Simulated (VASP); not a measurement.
Write the native input for VASP 6.6.1 that does the following.

* Task: single point
* Functional: PBEsol
* Dispersion: D4
* Potentials or basis: VASP PAW PBE potentials, release 64 (S, W_sv)
* Cutoff: 400 eV
* k mesh: 12 × 12 × 1
* Occupations: gaussian, width 0.04 eV
* Spin: no spin polarisation
* Dipole correction: yes
* Further INCAR settings: ALGO = Normal; EDIFF = 1e-06; NBANDS = 20; NELMDL = -8

The structure of WS2 lies in POSCAR:

```
WS2
1.0
    3.1307378595      0.0000000000      0.0000000000
   -1.5653689297      2.7112985190      0.0000000000
    0.0000000000      0.0000000000     25.1312758847
S W
2 1
Direct
    0.3333333333      0.6666666667      0.5853142622
    0.3333333333      0.6666666667      0.7115283933
    0.6666666667      0.3333333333      0.6491303062
```

The input as run:

INCAR

```
SYSTEM = WS2
  PREC = Accurate
  ENCUT = 400
  EDIFF = 1E-6
  ISMEAR = 0
  SIGMA = 0.04
  LREAL = .FALSE.
  LASPH = .TRUE.
  NELM = 120
  ALGO = Normal
  ISIF = 2
  LWAVE = .FALSE.
  LCHARG = .FALSE.
  LDIPOL = .TRUE.
  IDIPOL = 3
  DIPOL = 0.5 0.5 0.649
  GGA = PS
  IVDW = 13
  NBANDS = 20
  GGA_COMPAT = .FALSE.
  NELMDL = -8
```

KPOINTS

```
regular mesh
0
G
  12 12 1
  0 0 0
```

Potentials or basis: VASP PAW PBE potentials, release 64 (S, W_sv).

Command:

```console
$ cat potpaw_PBE.64/S/POTCAR potpaw_PBE.64/W_sv/POTCAR > POTCAR
$ mpirun -np 1 vasp_std > vasp.out
```

Results of the run:

The largest force is 0.586 eV/Å and the band gap on the k mesh is 1.94 eV (least direct gap 2.05 eV). The dispersion energy per atom is -0.175 eV.

Caveat: the PAW data sets were made with another functional, which shifts forces and pressure a little; spin-orbit coupling is left out, which moves the levels of the heavy elements.

Wall time 2.9 min on 1 thread of AMD EPYC 7R43 64-Core Processor (Zen 3), with other jobs on the host, peak memory 0.2 GiB.
